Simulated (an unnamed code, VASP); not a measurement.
# Two plane-wave programs on KBr

File INCAR:

```
PREC     = Accurate       # precision mode
ENCUT    = 500            # plane-wave cutoff, eV
EDIFF    = 1E-6           # SCF threshold, eV
ISMEAR   = -1             # smearing method
SIGMA    = 0.1            # smearing width, eV
LREAL    = F              # projectors in reciprocal space
LASPH    = T              # aspherical terms in the spheres
NELM     = 120            # most SCF steps
ALGO     = Normal         # electronic algorithm
ISIF     = 2              # what is computed and relaxed
LWAVE    = F              # write WAVECAR
LCHARG   = T              # write CHGCAR
GGA      = PE             # functional
LELF     = T              # ELF
LVHAR    = T            
NBANDS   = 15             # bands
GGA_COMPAT= F
```

KPOINTS

```
regular mesh
0
Gamma
  7 7 7
```

The input POSCAR:

```
KBr
1.0
    0.0000000000      3.3276520000      3.3276520000
    3.3276520000      0.0000000000      3.3276520000
    3.3276520000      3.3276520000      0.0000000000
K Br
1 1
Direct
    0.0000000000      0.0000000000      0.0000000000
    0.5000000000      0.5000000000      0.5000000000
```

Input for the unnamed code:

```yaml
crystal:
  lattice:
    - [0.0, 3.327652, 3.327652]
    - [3.327652, 0.0, 3.327652]
    - [3.327652, 3.327652, 0.0]
  atoms:
    - { symbol: K, position: [0.0, 0.0, 0.0] }
    - { symbol: Br, position: [0.5, 0.5, 0.5] }
  symmetry: { tolerance: 0.0003 }
kpoints:
  mp_grid: { grid: [7, 7, 7], shift: [0, 0, 0] }
  band_path:
    path:
      - [0.0, 0.0, 0.0]
      - [0.5, 0.0, 0.5]
      - [0.625, 0.25, 0.625]
      - [0.375, 0.375, 0.75]
      - [0.0, 0.0, 0.0]
      - [0.5, 0.5, 0.5]
      - [0.5, 0.25, 0.75]
      - [0.5, 0.0, 0.5]
    npoints: 8
magnetization:
  spin_polarized: false
scf:
  occupations: { method: fermi_dirac }
  lower_state_search: "off"
  max_iter: 200
hamiltonian:
  pseudopotentials: { kind: paw }
  xc: pbe
basis:
  ecutwfc: 420
  fft_grid_basis: typed
output:
  forces: true
  stress: true
  eigenvalues: true
  bader: true
  populations: true
  elf: true
  write_potential: true
  volumetric_format: npy
  dos:
    e_range: [-12, 8]
    de: 0.05
    projected: { site_lists: { Br: [Br], K: [K] } }
checkpoint:
  read: saved_state
```

Alike in both runs: task single point; functional PBE; k mesh 7 × 7 × 7; no spin polarisation.

|  | VASP | unnamed code |
| --- | --- | --- |
| version | VASP 6.6.1 | unnamed code |
| potentials or method | VASP PAW PBE potentials, release 64 (K_sv, Br), cutoff 500 eV | PAW plane waves |
| occupations | fermi-dirac, width 0.1 eV | fermi-dirac |
| valence electrons in the cell | 16 | 16 |

VASP gave:

```
gap on the k mesh at the Fermi level (eV) : 4.37
pressure (GPa)                            : 0.4
```

Q: Estimate the unnamed code's values.

A: gap on the k mesh at the Fermi level (eV): 4.37; pressure (GPa): 0.3.
